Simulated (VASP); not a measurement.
NiTeSF, 4 atoms in the cell. The cell holds a slab with vacuum, 4 atoms: a = 3.447 Å, b = 3.447 Å, c = 18.248 Å, α = 90.00°, β = 90.00°, γ = 120.00°. 

- Program: VASP 6.6.1
- Task: single point
- Functional: PBE
- Dispersion: D3(BJ)
- Potentials or basis: VASP PAW PBE potentials, release 64 (Ni, S, Te, F)
- Cutoff: 520 eV
- k mesh: 9 × 9 × 1
- Occupations: gaussian, width 0.1 eV
- Spin: collinear spin
- Starting moments: [0.0, 0.0, 0.0, 1.0] μB
- Dipole correction: yes
- Further INCAR settings: ALGO = Normal; EDIFF = 1e-06; NBANDS = 26; NELMDL = -8

Potentials or basis: VASP PAW PBE potentials, release 64 (Ni, S, Te, F).

Command:

```sh
$ cat potpaw_PBE.64/Ni/POTCAR potpaw_PBE.64/S/POTCAR potpaw_PBE.64/Te/POTCAR potpaw_PBE.64/F/POTCAR > POTCAR
$ mpirun -np 1 vasp_std > vasp.out
```

Hardware: 1 thread of AMD EPYC 9R45 96-Core Processor (Zen 5), on a shared host.

Q: How long does it take, and how much memory?

A: Run time: 9.1 min on 1 thread of AMD EPYC 9R45 96-Core Processor (Zen 5) (shared host), peak memory 0.61 GiB. Counts: scf iterations 31, k points 41.
